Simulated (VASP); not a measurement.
# TlHgI3 (P1) in VASP: notebook, part 2 of 2

VASP 6.6.1. Earlier steps stand in the parts before.

## Step 3: Single point, PBE

File INCAR:

```
PREC = Accurate
ENCUT = 400
EDIFF = 1E-6
ISMEAR = 1
SIGMA = 0.15
LREAL = F
LASPH = T
NELM = 120
ALGO = Normal
ISIF = 2
LWAVE = F
LCHARG = F
GGA = PE
NBANDS = 57
GGA_COMPAT = F
```

File KPOINTS:

```
Automatic mesh
0
Gamma
  3 2 2
```

File POSCAR:

```
TlHgI3
1.0
    4.5504230000     -0.0000001600      0.0000000000
    2.2752112500     -7.3224910800      0.0000000000
    0.0000000000      0.0000000000    -11.6658080000
I Tl Hg
6 2 2
Direct
    0.9182619679      0.1569544900      0.7491106488
    0.0776005502      0.8437874379      0.2492048558
    0.6400702493      0.7132289873      0.9427106121
    0.3559223676      0.2873841593      0.4440247088
    0.3559207625      0.2865812905      0.0559081720
    0.6447162385      0.7118536356      0.5576386994
    0.2494345167      0.5013061703      0.7500423460
    0.7503391437      0.5000557652      0.2508402333
    0.0021700611      0.0004550364      0.0000742340
    0.0028103229     -0.0017098007      0.4999136794
```

Potentials or basis: VASP PAW PBE potentials, release 64 (I, Tl_d, Hg).

The run is started by

```console
cat potpaw_PBE.64/I/POTCAR potpaw_PBE.64/Tl_d/POTCAR potpaw_PBE.64/Hg/POTCAR > POTCAR
mpirun -np 1 vasp_std > vasp.out
```

OUTCAR:

```text
PREC = Accurate
   ENCUT = 400
   EDIFF = 1E-6
   ISMEAR = 1
   LREAL = F
   LASPH = T
   NELM = 120
   ISIF = 2
   GGA = PE

 ion  position               nearest neighbor table
   1  0.918  0.157  0.749-  10 3.13   9 3.14   7 3.39   7 3.41
   2  0.078  0.844  0.249-   9 3.12  10 3.14   8 3.39   8 3.40
   3  0.640  0.713  0.943-   9 3.15   9 3.19   7 3.54   7 3.56
   4  0.356  0.287  0.444-  10 3.17  10 3.18   8 3.56   8 3.56
   5  0.356  0.287  0.056-   9 3.15   9 3.17   8 3.57   8 3.58
   6  0.645  0.712  0.558-  10 3.16  10 3.17   7 3.55   7 3.55
   7  0.249  0.501  0.750-   1 3.39   1 3.41   3 3.54   6 3.55   6 3.55   3 3.56
   8  0.750  0.500  0.251-   2 3.39   2 3.40   4 3.56   4 3.56   5 3.57   5 3.58
   9  0.002  0.000  0.000-   2 3.12   1 3.14   5 3.15   3 3.15   5 3.17   3 3.19
  10  0.003  0.998  0.500-   1 3.13   2 3.14   6 3.16   4 3.17   6 3.17   4 3.18

  LATTYP: Found a base centered orthorhombic cell.
 ALAT       =     4.5504230000
 B/A-ratio  =     3.2183781596
 C/A-ratio  =     2.5636755088

  Lattice vectors:

 A1 = (   2.2752117500,   7.3224909200,   0.0000000000)
 A2 = (   2.2752112500,  -7.3224910800,   0.0000000000)
 A3 = (   0.0000000000,   0.0000000000, -11.6658080000)

Analysis of symmetry for initial positions (statically):
=====================================================================
 Subroutine PRICEL returns:
 Original cell was already a primitive cell.

 Routine SETGRP: Setting up the symmetry group for a
 base centered orthorhombic supercell.

 Subroutine GETGRP returns: Found  1 space group operations
 (whereof  1 operations were pure point group operations)
 out of a pool of  8 trial point group operations.

The static configuration has the point symmetry C_1 .

Analysis of symmetry for dynamics (positions and initial velocities):
=====================================================================
 Subroutine PRICEL returns:
 Original cell was already a primitive cell.

 Routine SETGRP: Setting up the symmetry group for a
 base centered orthorhombic supercell.

 Subroutine GETGRP returns: Found  1 space group operations
 (whereof  1 operations were pure point group operations)
 out of a pool of  8 trial point group operations.

The dynamic configuration has the point symmetry C_1 .

 Subroutine INISYM returns: Found  1 space group operations
 (whereof  1 operations are pure point group operations),
 and found     1 'primitive' translations

----------------------------------------------------------------------------------------

                                     Primitive cell

  volume of cell :     388.7098

  direct lattice vectors                    reciprocal lattice vectors
     4.550423000 -0.000000160  0.000000000     0.219759792  0.068282767  0.000000000
     2.275211250 -7.322491080  0.000000000    -0.000000005 -0.136565549  0.000000000
     0.000000000  0.000000000-11.665808000     0.000000000  0.000000000 -0.085720595

[... 79 lines left out ...]
  0.333333  0.000000  0.000000      2.000000
 -0.000000  0.500000  0.000000      1.000000
  0.333333  0.500000  0.000000      2.000000
  0.000000  0.000000  0.500000      1.000000
  0.333333  0.000000  0.500000      2.000000
 -0.000000  0.500000  0.500000      1.000000
  0.333333  0.500000  0.500000      2.000000
   k-points           NKPTS =      8   k-points in BZ     NKDIM =      8   number of bands    NBANDS=     57
   number of dos      NEDOS =    301   number of ions     NIONS =     10
   total plane-waves  NPLWV = 120000
   dimension x,y,z NGX =    30 NGY =   50 NGZ =   80
   dimension x,y,z NGXF=    60 NGYF=  100 NGZF=  160
   ions per type =               6   2   2
   NGX,Y,Z   is equivalent  to a cutoff of  10.96, 10.84, 11.40 a.u.
   NGXF,Y,Z  is equivalent  to a cutoff of  21.92, 21.68, 22.80 a.u.
 SYSTEM =  unknown system
   PREC   = accura    normal or accurate (medium, high low for compatibility)
   ISTART =      0    job   : 0-new  1-cont  2-samecut
   ICHARG =      2    charge: 1-file 2-atom 10-const
   ISPIN  =      1    spin polarized calculation?
   LNONCOLLINEAR =      F non collinear calculations
   LSORBIT =      F    spin-orbit coupling
   LASPH  =      T    aspherical Exc in radial PAW
   ENCUT  =  400.0 eV  29.40 Ry    5.42 a.u.   7.42 12.50 19.02*2*pi/ulx,y,z
   NELM   =    120;   NELMIN=  2; NELMDL= -5     # of ELM steps
   EDIFF  = 0.1E-05   stopping-criterion for ELM
   LREAL  =      F    real-space projection
   EDIFFG = 0.1E-04   stopping-criterion for IOM
   NSW    =      0    number of steps for IOM
   IBRION =     -1    ionic relax: 0-MD 1-quasi-New 2-CG
   NFREE  =      0    steps in history (QN), initial steepest desc. (CG)
   ISIF   =      2    stress and relaxation
   ISYM   =      2    0-nonsym 1-usesym 2-fastsym
   POTIM  = 0.5000    time-step for ionic-motion
   TEBEG  =    0.0;   TEEND  =   0.0 temperature during run
   PSTRESS=    0.0 pullay stress
   NELECT =      92.0000    total number of electrons
   NUPDOWN=      -1.0000    fix difference up-down
   EMIN   =  10.00;   EMAX   =-10.00  energy-range for DOS
   EFERMI =   0.00;   METHOD = LEGACY
   ISMEAR =     1;   SIGMA  =   0.15  broadening in eV -4-tet -1-fermi 0-gaus
   EFERMI_NEDOS =   21; number of points for ismear=-14 and -15
   IALGO  =     38    algorithm
   IMIX   =      4    mixing-type and parameters
     AMIX     =   0.40;   BMIX     =  1.00
     AMIX_MAG =   1.60;   BMIX_MAG =  1.00
  volume/ion in A,a.u.               =      38.87       262.31
  Fermi-wavevector in a.u.,A,eV,Ry     =   1.012657  1.913644 13.952419  1.025474
  Thomas-Fermi vector in A             =   2.145779
   LORBIT       =      0    0 simple, 1 ext, 2 COOP (PROOUT), +10 PAW based schemes
   GGA     = PE    functional components
   LHFCALC =     F    Hartree Fock is set to
   AEXX    =    0.0000 exact exchange contribution
   IVDW    =     0    specifies the selected vdW correction
   LEPSILON=     F    determine dielectric tensor
   LRPA    =     F    only Hartree local field effects (RPA)
 non-spin polarized calculation
 Methfessel and Paxton  Order N= 1 SIGMA  =   0.15
  energy-cutoff  :      400.00
  volume of cell :      388.71
 maximum number of plane-waves:      7090
 NGX is ok and might be reduce to    30

 number of electron      91.9999964 magnetization

 Free energy of the ion-electron system (eV)
  ---------------------------------------------------
  ext. energy  EPLUGINS =         0.00000000
  ---------------------------------------------------
  free energy    TOTEN  =       -17.67594693 eV

  energy without entropy =      -17.68744179  energy(sigma->0) =      -17.67977855

 E-fermi :   2.0915     XC(G=0):  -8.4079

 val. band max:        2.0058636670   @ k =   0.0000   0.0000   0.5000
 cond. band min:       3.0935600532   @ k =   0.3333   0.5000   0.0000
 fundamental gap:      1.0876963861
 Fermi energy:         2.0914533015

 k-point     1 :       0.0000    0.0000    0.0000
  band No.  band energies     occupation
      1      -9.7849      2.00000
      2      -9.5503      2.00000
      3      -9.4255      2.00000
      4      -9.3140      2.00000
      5      -9.2278      2.00000
      6      -9.1819      2.00000
[... 469 lines left out ...]
     56       8.0087      0.00000
     57       8.1425      0.00000

------------------------ aborting loop because EDIFF is reached ----------------------------------------

  FORCE on cell =-STRESS in cart. coord.  units (eV):
  Direction    XX          YY          ZZ          XY          YZ          ZX
  --------------------------------------------------------------------------------------
  -------------------------------------------------------------------------------------
  Total       -0.7404133     -1.4624599     -1.2477401      0.2175600     -0.0214180     -0.0115117
  in kB       -3.0518231     -6.0279425     -5.1429142      0.8967351     -0.0882804     -0.0474489
  external PRESSURE =      -4.7408932 kB  Pullay stress =       0.0000000 kB

 VOLUME and BASIS-vectors are now :
 -----------------------------------------------------------------------------
  energy-cutoff  :      400.00
  volume of cell :      388.71
      direct lattice vectors                 reciprocal lattice vectors
     4.550423000 -0.000000160  0.000000000     0.219759792  0.068282767  0.000000000
     2.275211250 -7.322491080  0.000000000    -0.000000005 -0.136565549  0.000000000
     0.000000000  0.000000000-11.665808000     0.000000000  0.000000000 -0.085720595

 POSITION                                       TOTAL-FORCE (eV/Angst)
 -----------------------------------------------------------------------------------
      4.53559     -1.14930     -8.73898         0.015437      0.240956     -0.010375
      2.27291     -6.17863     -2.90718        -0.007195     -0.234761     -0.029239
      4.53534     -5.22261    -10.99748         0.029753     -0.390232     -0.144693
      2.27346     -2.10437     -5.17991        -0.022088      0.402860     -0.121949
      2.27162     -2.09849     -0.65221        -0.019817      0.378395      0.126447
      4.55335     -5.21254     -6.50531         0.013402     -0.403331      0.162380
      2.27561     -3.67081     -8.74985        -0.024103     -0.050028     -0.004767
      4.55209     -3.66165     -2.92625         0.011465      0.075275      0.005885
      0.01091     -0.00333     -0.00087         0.000247     -0.002981      0.021708
      2.28411     -7.30997     -5.83190         0.002900     -0.016152     -0.005397
 -----------------------------------------------------------------------------------
    total drift:                                0.000915      0.000109      0.000093

  FREE ENERGIE OF THE ION-ELECTRON SYSTEM (eV)
  ---------------------------------------------------
  free  energy   TOTEN  =       -17.6759469277 eV

  energy  without entropy=      -17.6874417928  energy(sigma->0) =      -17.67977855
```

It took 2.6 min on 1 thread of Intel Xeon (Emerald Rapids), shared host; peak memory 0.39 GiB.

What came out:

```
Free energy            : -17.6759 eV
Pressure               : -0.5 GPa
Largest force          : 0.435 eV/Å
Band gap on the k mesh : 1.09 eV (least direct gap 1.22 eV)
```

Forces on the atoms (eV/Å):
```
I    0.015  0.241 -0.010
I   -0.007 -0.235 -0.029
I    0.030 -0.390 -0.145
I   -0.022  0.403 -0.122
I   -0.020  0.378  0.126
I    0.013 -0.403  0.162
Tl  -0.024 -0.050 -0.005
Tl   0.011  0.075  0.006
Hg   0.000 -0.003  0.022
Hg   0.003 -0.016 -0.005
```

Caveat: the k points lie up to 0.48 Å⁻¹ apart; spin-orbit coupling is left out, which moves the levels of the heavy elements.

## Step 4: Single point, PBE

File INCAR:

```
SYSTEM = TlHgI3
  PREC = Accurate
  ENCUT = 400
  EDIFF = 1E-6
  ISMEAR = 1
  SIGMA = 0.15
  LREAL = .False.
  LASPH = .True.
  NELM = 120
  ALGO = Normal
  ISIF = 2
  LWAVE = .False.
  LCHARG = .False.
  GGA = PE
  NBANDS = 57
  GGA_COMPAT = .False.
```

File KPOINTS:

```
Automatic mesh
0
Gamma
  3 2 2
  0 0 0
```

File POSCAR:

```
TlHgI3
1.0
    4.5504230000     -0.0000001600      0.0000000000
    2.2752112500     -7.3224910800      0.0000000000
    0.0000000000      0.0000000000    -11.6658080000
I Tl Hg
6 2 2
Direct
    0.9165112690      0.1576684547      0.7487303066
    0.0775805387      0.8433905784      0.2488663451
    0.6385328298      0.7134750785      0.9423869311
    0.3557449822      0.2873991815      0.4442624120
    0.3557413677      0.2862553085      0.0556414095
    0.6451655176      0.7115119486      0.5581107627
    0.2496579276      0.5009274740      0.7500607759
    0.7500180854      0.5010160941      0.2512000883
    0.0031000136      0.0006503251      0.0001049220
    0.0040142092     -0.0024412458      0.4998769052
```

The run is started by

```console
cat potpaw_PBE.64/I/POTCAR potpaw_PBE.64/Tl_d/POTCAR potpaw_PBE.64/Hg/POTCAR > POTCAR
mpirun -np 1 vasp_std > vasp.out
```

It took 2.6 min on 1 thread of Intel Xeon (Emerald Rapids), shared host; peak memory 0.39 GiB.

Results (log left out):

```yaml
Free_energy: -17.6724 eV
Pressure: -0.5 GPa
Largest_force: 0.444 eV/Å
Band_gap_on_the_k_mesh: 1.09 eV (least direct gap 1.22 eV)
```

Forces on the atoms (eV/Å):
```
I    0.020  0.254 -0.015
I   -0.008 -0.245 -0.041
I    0.033 -0.390 -0.147
I   -0.022  0.408 -0.115
I   -0.019  0.373  0.122
I    0.010 -0.409  0.173
Tl  -0.029 -0.054 -0.007
Tl   0.010  0.090  0.008
Hg   0.000 -0.004  0.031
Hg   0.004 -0.023 -0.008
```

Stress tensor (GPa, compression positive):
```
-0.30  0.09 -0.01
 0.09 -0.59 -0.01
-0.01 -0.01 -0.51
```

Levels at points of the mesh, in eV from the valence-band top:
```tsv
k point	band 42	band 43	band 44	band 45	band 46	band 47	band 48	band 49	band 50	band 51
(0.00, 0.00, 0.00)	-0.55	-0.45	-0.41	-0.29	-0.04	1.18	1.80	3.78	3.90	4.60
(0.00, 0.50, 0.00)	-0.33	-0.30	-0.29	-0.16	-0.15	1.48	1.77	3.55	3.72	3.79
(0.00, 0.00, 0.50)	-0.54	-0.44	-0.41	-0.01	0.00	1.26	1.29	3.93	3.95	4.41
(0.00, 0.50, 0.50)	-0.46	-0.23	-0.22	-0.03	-0.02	1.41	1.43	3.54	3.54	4.71
```

Caveat: the k points lie up to 0.48 Å⁻¹ apart; spin-orbit coupling is left out, which moves the levels of the heavy elements. A k mesh can miss the band edges.

## Step 5: Overview

| cell | gap on the mesh (eV) | pressure (GPa) | largest force (eV/Å) |
| --- | --- | --- | --- |
| as given, atomic positions A | 1.09 | -0.5 | 0.42 |
| as given, atomic positions B | 1.09 | -0.5 | 0.43 |
| as given, atomic positions C | 1.09 | -0.5 | 0.44 |

Alike in all rows: task single point; level PBE; potentials or basis VASP PAW PBE potentials, release 64 (I, Tl_d, Hg); no spin polarisation; k mesh 3 × 2 × 2; cutoff (eV) 400; smearing methfessel-paxton 0.15 eV.

Caveats: all runs use coarse meshes; spin-orbit coupling is left out, which moves the levels of the heavy elements.

Total energies depend on the potentials used, so only differences within one code and one set of settings carry meaning.
